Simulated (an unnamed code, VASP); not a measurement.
## One calculation of Si2W, two programs

The input INCAR:

```
PREC     = Accurate       # precision mode
ENCUT    = 520            # plane-wave cutoff, eV
EDIFF    = 1E-6           # SCF threshold, eV
ISMEAR   = 0              # smearing method
SIGMA    = 0.03           # smearing width, eV
LREAL    = F              # projectors in reciprocal space
LASPH    = T              # aspherical terms in the spheres
NELM     = 100            # most SCF steps
ALGO     = Normal         # electronic algorithm
ISIF     = 2              # what is computed and relaxed
LWAVE    = F              # write WAVECAR
LCHARG   = T              # write CHGCAR
GGA      = CA             # functional
LELF     = T              # ELF
LVHAR    = T            
NBANDS   = 43             # bands
```

Contents of KPOINTS:

```
Automatic mesh
0
Gamma
  9 9 6
```

POSCAR

```
Si2W
1.0
    4.5117692230      0.0000000000      0.0000000000
   -2.2558846115      3.9073067631      0.0000000000
    0.0000000000      0.0000000000      6.6832837500
Si W
6 3
Direct
    0.8466874044      0.6933748088      0.5000000000
    0.1533125956      0.8466874044      0.8333333333
    0.6933748088      0.8466874044      0.1666666667
    0.1533125956      0.3066251912      0.5000000000
    0.8466874044      0.1533125956      0.8333333333
    0.3066251912      0.1533125956      0.1666666667
    0.0000000000      0.5000000000      0.1666666667
    0.5000000000      0.5000000000      0.8333333333
    0.5000000000      0.0000000000      0.5000000000
```

Input for the unnamed code:

```yaml
crystal:
  lattice:
    - [4.511769223, 0.0, 0.0]
    - [-2.2558846115, 3.9073067631, 0.0]
    - [0.0, 0.0, 6.68328375]
  atoms:
    - { symbol: Si, position: [0.8466874044, 0.6933748088, 0.5] }
    - { symbol: Si, position: [0.1533125956, 0.8466874044, 0.8333333333] }
    - { symbol: Si, position: [0.6933748088, 0.8466874044, 0.1666666667] }
    - { symbol: Si, position: [0.1533125956, 0.3066251912, 0.5] }
    - { symbol: Si, position: [0.8466874044, 0.1533125956, 0.8333333333] }
    - { symbol: Si, position: [0.3066251912, 0.1533125956, 0.1666666667] }
    - { symbol: W, position: [0.0, 0.5, 0.1666666667] }
    - { symbol: W, position: [0.5, 0.5, 0.8333333333] }
    - { symbol: W, position: [0.5, 0.0, 0.5] }
basis:
  ecutwfc: 420
kpoints:
  mp_grid: { grid: [9, 9, 6] }
hamiltonian:
  xc: lda
  pseudopotentials: { kind: paw, paw: { folder: soft_1 } }
scf:
  occupations: { method: gaussian, width: 0.03 }
output:
  forces: true
  stress: true
  eigenvalues: true
```

Alike in both runs: task single point; functional LDA; k mesh 9 × 9 × 6; occupations gaussian, width 0.03 eV; no spin polarisation.

|  | VASP | unnamed code |
| --- | --- | --- |
| version | VASP 6.6.1 | unnamed code |
| potentials or method | VASP PAW LDA potentials, release 64 (Si, W_sv), cutoff 520 eV | scalar-relativistic, plane waves, PAW |
| valence electrons in the cell | 66 | 66 |

The unnamed code gave:

* gap on the k mesh at the Fermi level (eV): none
* pressure (GPa): 0.9
* traceless stress, the component that is largest in VASP (GPa): -6.55
* rms of the force components (eV/Å): 0.830

What did VASP give for the same quantities?

gap on the k mesh at the Fermi level (eV): none; pressure (GPa): 1.6; traceless stress, the component that is largest in VASP (GPa): -6.64; rms of the force components (eV/Å): 0.829.

LDA's correlation is that of Perdew and Zunger in VASP and of Perdew and Wang (1992) in the unnamed code. Atom by atom the forces differ by 0.001 eV/Å (rms over components). A gap of «none» marks a metal or a gap that the smearing closes.

Spin-orbit coupling is off throughout.

How long it took:

- unnamed code: 10 s of wall time on 4 threads of an Arm Neoverse N1, started by `dft run input.yaml --threads 4 --pin off --max-ram 8192MiB --backend cpu --events-out ev --progress --plain --runs-dir out`.

Each run was timed once on a shared host, so it is rough. A time includes anything else that the run computed. The unnamed code was a development build. These times show the scale of the cost.
